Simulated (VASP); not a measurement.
Runs of VASP 6.6.1 on CoO. The structure is that of space group Fm-3m (No. 225), or close to it. The cells are those of the table. 

```tsv
task	level	potentials or basis	cell	cutoff (eV)	smearing	gap on the mesh (eV)	pressure (GPa)	moment (μB)
single point	PBE	VASP PAW PBE potentials, release 64 (Co_sv, O)	a = 2.955 Å, angles 60.3°, 2 atoms	700	fermi-dirac 0.05 eV	none	6.2	2.80
relaxation of cell and atoms	BLYP+D4	VASP PAW PBE potentials, release 64 (Co, O)	relaxed from a = 2.996 Å, angles 60.3°, 2 atoms	600	fermi-dirac 0.05 eV	none	0.0	(b)
single point	PBEsol	VASP PAW PBE potentials, release 64 (Co_sv, O)	a = 2.996 Å, angles 60.3°, 2 atoms	700	fermi-dirac 0.05 eV	none	-10.3	(a)
single point	PBE	VASP PAW PBE potentials, release 64 (Co, O)	a = 2.996 Å, angles 60.3°, 2 atoms	520	gaussian 0.03 eV	none	-0.8	2.88
single point	PBE	VASP PAW PBE potentials, release 64 (Co_sv, O)	a = 3.055 Å, angles 60.3°, 2 atoms	700	fermi-dirac 0.05 eV	none	-9.9	2.98
single point	PBE	VASP PAW PBE potentials, release 64 (Co_sv, O)	a = 2.996 Å, angles 60.3°, 2 atoms	700	gaussian 0.011 eV	none	-1.1	2.92
single point	PBE	VASP PAW PBE potentials, release 64 (Co_sv, O)	a = 2.996 Å, angles 60.3°, 2 atoms	700	fermi-dirac 0.05 eV	none	-1.1	2.90
single point	PBE	VASP PAW PBE potentials, release 64 (Co, O)	a = 2.996 Å, angles 60.3°, 2 atoms	520	gaussian 0.029 eV	none	-0.8	2.89
single point	BLYP+D4	VASP PAW PBE potentials, release 64 (Co, O)	a = 2.933 Å, angles 63.2°, 2 atoms	520	fermi-dirac 0.05 eV	none	(c)	2.69
```

Alike in all rows: spin collinear, ferromagnetic start; k mesh 11 × 11 × 11.

Fill in the values left out.

(a) 2.93; (b) 2.65; (c) -0.9.

Caveats: a cell with one magnetic atom can't hold antiferromagnetic order, which such compounds often take; semilocal functionals often make such compounds metallic where correlation or magnetic order opens a gap, which also shifts bond lengths; the PAW data sets were made with another functional, which shifts forces and pressure a little (at least some runs); the cell stands under tension (at least some runs); the cell stands under pressure (at least some runs).

A gap of «none» marks levels without a gap at the run's occupations.

The runs don't all hold the same shells in valence.

Wall times with 2 atoms in the input: BLYP+D4 single point, 80 s; PBE single point (6 runs), 54 s to 7 min each; PBEsol single point, 4.2 min; BLYP+D4 cell relaxation, 12 min. They ran on one MPI rank of various AMD EPYC and Intel Xeon processors. Launch command: `mpirun -np 1 vasp_std > vasp.out`. The times give a sense of scale, and aren't a controlled comparison. The hosts were shared with other jobs, which can slow a run.
